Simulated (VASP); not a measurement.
Set up this calculation in VASP 6.6.1, as the native input.

```
Task                   : relaxation of cell and atoms
Functional             : PBE
Potentials or basis    : VASP PAW PBE potentials, release 64 (Ca_sv, H)
Cutoff                 : 600 eV
k mesh                 : 10 × 10 × 10
Occupations            : gaussian, width 0.1 eV
Spin                   : no spin polarisation
Dipole correction      : no
Further INCAR settings : ALGO = Fast; EDIFF = 1e-07; IBRION = 2; EDIFFG = -0.01; NSW = 100; ISIF = 3
```

The structure of Ca3H4 lies in POSCAR:

```
Ca3H4
1.0
   -3.0119749960      3.0119749960      3.0119749960
    3.0119749960     -3.0119749960      3.0119749960
    3.0119749960      3.0119749960     -3.0119749960
Ca H
3 4
Direct
    0.0000000000      0.5000000000      0.5000000000
    0.5000000000      0.0000000000      0.5000000000
    0.5000000000      0.5000000000      0.0000000000
    0.5000000000      0.5000000000      0.5000000000
    0.0000000000      0.0000000000      0.5000000000
    0.0000000000      0.5000000000      0.0000000000
    0.5000000000      0.0000000000      0.0000000000
```

The cell was generated, and may not be a known phase.

These files were run (other wordings do the same):

INCAR

```
  PREC = Accurate
  ENCUT = 600
  EDIFF = 1E-7
  ISMEAR = 0
  SIGMA = 0.1
  LREAL = False
  LASPH = True
  NELM = 100
  ALGO = Fast
  ISIF = 3
  LWAVE = False
  LCHARG = False
  GGA = PE
  IBRION = 2
  NSW = 100
  EDIFFG = -0.01
```

KPOINTS

```
regular mesh
0
Gamma
  10 10 10
```

Potentials or basis: VASP PAW PBE potentials, release 64 (Ca_sv, H).

Run with:

```sh
$ cat potpaw_PBE.64/Ca_sv/POTCAR potpaw_PBE.64/H/POTCAR > POTCAR
$ mpirun -np 1 vasp_std > vasp.out
```

Results of the run:

```json
{
 "Relaxed volume": "16.08 Å³/atom",
 "Relaxed cell": "a = 5.269 Å, b = 5.269 Å, c = 5.269 Å, α = 109.47°, β = 109.47°, γ = 109.47°",
 "Space group after relaxing (to 0.1 Å)": "Im-3m (No. 229)",
 "Energy gained by relaxing": "1.3 meV/atom",
 "Ionic steps": "4",
 "Pressure after relaxing": "0.0 GPa",
 "Band gap on the k mesh": "zero (bands 17 and 18 overlap by 2.51 eV)"
}
```

Run time: 20 min on 1 thread of Oxide Virtual Turin-like Processor, with other jobs on the host, peak memory 0.31 GiB.
